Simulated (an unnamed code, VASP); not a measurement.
Two plane-wave programs on CoPtO2

```
CELL_PARAMETERS angstrom
1.41000 0.81406 5.93600
-1.41000 0.81406 5.93600
0.00000 -1.62813 5.93600
ATOMIC_POSITIONS crystal
Co 0.50000 0.50000 0.50000
Pt 0.00000 0.00000 0.00000
O 0.88792 0.88792 0.88792
O 0.11208 0.11208 0.11208
```

Alike in both runs: functional PBE; k mesh 14 × 14 × 14; occupations gaussian, width 0.05 eV; no spin polarisation.

The unnamed code relaxed the structure, and its values are those at the end. VASP's run is a single point on that final structure, the one shown.

|  | VASP | unnamed code |
| --- | --- | --- |
| version | VASP 6.6.1 | unnamed code |
| potentials or method | VASP PAW PBE potentials, release 64 (Co_sv, Pt_sv_GW, O) | scalar-relativistic, plane waves, PAW |
| plane-wave cutoff (eV) | 700 | 420 |
| valence electrons in the cell | 47 | 47 |

```csv
,VASP,unnamed code,unnamed code less VASP
pressure (GPa),6.5,7.3,+0.79
rms of the force components (eV/Å),0.009,0.000,-0.0087
```

The functional is the same, so the differences come from potentials, cutoffs and numerics. The unnamed code's warnings: stress scf threshold loose.

Neither program's run includes spin-orbit coupling.

How long it took:

|  | unnamed code | VASP |
| --- | --- | --- |
| wall time | 12 s | not given |
| run on | 4 threads | 1 core |
| processor | Intel Xeon Platinum 8259CL (Skylake/Cascade Lake) | Intel Xeon Platinum 8259CL (Skylake/Cascade Lake) |
| launch command | `dft run input.yaml --threads 4 --pin off --max-ram 14336MiB --backend cpu --events-out ev --progress --plain --runs-dir out` | `mpirun -np 1 vasp_std > vasp.out` |

Each run was timed once on a host shared with other jobs, which can slow it. The unnamed code's time covers its whole relaxation, of 4 steps. The unnamed code was a development build.
